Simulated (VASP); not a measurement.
CsSi2N3: relaxation of cell and atoms with PBE

CsSi2N3:

```
Cs Si N
1.0
     5.44524    0.00000    0.00000
    -2.72262    4.71571    0.00000
     0.00000    0.00000    2.73732
Cs Si N
1 2 3
Direct
  0.00000 0.00000 0.00000
  0.66667 0.33333 0.00000
  0.33333 0.66667 0.00000
  0.50000 0.00000 0.50000
  0.50000 0.50000 0.50000
  0.00000 0.50000 0.50000
```

The cell was generated, and may not be a known phase.

```yaml
Program: VASP 6.6.1
Task: relaxation of cell and atoms
Functional: PBE
Potentials_or_basis: VASP PAW PBE potentials, release 64 (Cs_sv, Si, N)
Cutoff: 600 eV
k_mesh: 6 × 6 × 6
Occupations: gaussian, width 0.1 eV
Spin: no spin polarisation
Dipole_correction: no
Further_INCAR_settings: ALGO = Normal; EDIFF = 1e-06; IBRION = 2; EDIFFG = -0.04; NSW = 90; ISIF = 3
```

```json
{"Relaxed volume": "11.76 Å³/atom", "Relaxed cell": "a = 5.445 Å, b = 5.445 Å, c = 2.749 Å, α = 90.00°, β = 90.00°, γ = 120.00°", "Space group after relaxing (to 0.1 Å)": "P6/mmm (No. 191)", "Energy gained by relaxing": "0.5 meV/atom", "Ionic steps": "3", "Pressure after relaxing": "0.2 GPa", "Band gap on the k mesh": "zero (bands 16 and 17 overlap by 0.27 eV)"}
```

Stress tensor (GPa, compression positive):
```
0.38 0.00 0.00
0.00 0.38 0.00
0.00 0.00 0.00
```

The path:
```
step  energy change (eV)  largest force (eV/Å)  pressure (GPa)  volume (Å³)
   1              0.0000                0.0000            0.95        70.29
   2              0.0028                0.0000           -0.73        71.00
   3             -0.0028                0.0000            0.25        70.58
```

Final structure:
```
Cs Si N
1.0
     5.44486    0.00000    0.00000
    -2.72243    4.71538    0.00000
     0.00000    0.00000    2.74915
Cs Si N
1 2 3
Direct
  0.00000 0.00000 0.00000
  0.66667 0.33333 0.00000
  0.33333 0.66667 0.00000
  0.50000 0.00000 0.50000
  0.50000 0.50000 0.50000
  0.00000 0.50000 0.50000
```

Levels at points of the mesh, in eV from the Fermi level:
| k point | band 14 | band 15 | band 16 | band 17 | band 18 | band 19 |
| --- | --- | --- | --- | --- | --- | --- |
| (0.00, 0.00, 0.00) | -0.11 | -0.11 | 0.01 | 0.39 | 3.31 | 3.31 |
| (0.50, 0.00, 0.00) | -0.89 | -0.76 | -0.36 | 2.48 | 3.40 | 5.77 |
| (0.00, 0.00, 0.50) | -3.44 | -0.19 | -0.19 | 0.81 | 4.17 | 4.17 |
| (0.50, 0.00, 0.50) | -1.74 | -1.28 | -0.81 | 0.37 | 1.70 | 2.80 |

Run time: 2.6 min on 1 thread of Intel Xeon 8259CL, with other jobs on the host, peak memory 0.26 GiB.

Caveat: the k points lie up to 0.38 Å⁻¹ apart in the final cell; semilocal functionals underestimate gaps, and a narrow one can read as zero; spin-orbit coupling is left out, which moves the levels of the heavy elements.
